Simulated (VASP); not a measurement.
LaScN2:

```
CELL_PARAMETERS angstrom
3.81986 0.00000 0.00000
-1.90993 3.30810 0.00000
0.00000 0.00000 5.71957
ATOMIC_POSITIONS crystal
Sc 0.33333 0.66667 0.99611
La 0.66667 0.33333 0.47649
N 0.33333 0.66667 0.35227
N 0.66667 0.33333 0.92513
```

Program: VASP 6.6.1. Alike in all runs: task single point; no spin polarisation; cell as given; smearing gaussian 0.01 eV.

Order these runs on this cell by their pressure, lowest first.
A. level PBEsol; potentials or basis VASP PAW PBE potentials, release 64 (Sc_sv, La, N); k mesh 6 × 6 × 2; cutoff (eV) 600
B. level LDA; potentials or basis VASP PAW LDA potentials, release 64 (Sc_sv, La, N); k mesh 3 × 3 × 2; cutoff (eV) 600
C. level r2SCAN; potentials or basis VASP PAW PBE potentials, release 64 (Sc_sv, La, N); k mesh 6 × 6 × 2; cutoff (eV) 660

B (-4.7 GPa), A (-2.4 GPa), C (0.5 GPa).

Caveats: all runs use coarse meshes; the PAW data sets were made with another functional, which shifts forces and pressure a little (at least some runs).

Time and hardware: 3 timed runs behind this (inputs of 4 atoms) took 26 s to 3.7 min of wall time each, on one MPI rank of AMD EPYC (Zen 3) or Intel Xeon 8481C. The hosts were shared with other jobs.
